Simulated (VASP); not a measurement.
Write the native input for VASP 6.6.1 that does the following.

- Task: single point
- Functional: LDA
- Potentials or basis: VASP PAW LDA potentials, release 64 (Ir, Fe)
- Cutoff: 520 eV
- k mesh: 14 × 14 × 1
- Occupations: gaussian, width 0.1 eV
- Spin: no spin polarisation
- Dipole correction: yes
- Further INCAR settings: ALGO = Normal; EDIFF = 1e-06; NBANDS = 40; NELMDL = -8

The structure of FeIr6 lies in POSCAR:

```
FeIr6
1.0
    2.6937939912      0.0000000029      0.0000000000
   -1.3468969981      2.3328940275      0.0000000000
    0.0000000000      0.0000000000     27.0773679300
Ir Fe
6 1
Direct
    0.0000000000      0.0000000000      0.6660604391
    0.3333333333      0.6666666667      0.5829710146
    0.6666666667      0.3333333333      0.5017896501
    0.0000000000      0.0000000000      0.4202451141
    0.3333333333      0.6666666667      0.3397477000
    0.6666666667      0.3333333333      0.2585184800
    0.6666666667      0.3333333333      0.7363534702
```

These files were run (other wordings do the same):

INCAR

```
SYSTEM = FeIr6
PREC = Accurate
ENCUT = 520
EDIFF = 1E-6
ISMEAR = 0
SIGMA = 0.1
LREAL = .False.
LASPH = .True.
NELM = 120
ALGO = Normal
ISIF = 2
LWAVE = .False.
LCHARG = .True.
LDIPOL = .True.
IDIPOL = 3
DIPOL = 0.5 0.5 0.501
GGA = CA
LELF = .True.
LVHAR = .True.
LVACPOTAV = .True.
NBANDS = 40
GGA_COMPAT = .False.
NELMDL = -8
```

KPOINTS

```
Automatic mesh
0
Gamma
  14 14 1
  0 0 0
```

Potentials or basis: VASP PAW LDA potentials, release 64 (Ir, Fe).

Launch:

```bash
$ cat potpaw_LDA.64/Ir/POTCAR potpaw_LDA.64/Fe/POTCAR > POTCAR
$ mpirun -np 1 vasp_std > vasp.out
```

It gave:

| Property | Result |
| --- | --- |
| Largest force | 0.453 eV/Å |
| Band gap on the k mesh | zero (bands 31 and 32 overlap by 1.99 eV) |

Caveat: spin-orbit coupling is left out, which moves the levels of the heavy elements; the run has no spin polarisation.

It took 32 min on 1 thread of AMD EPYC 7571, with other jobs on the host, peak memory 0.29 GiB.
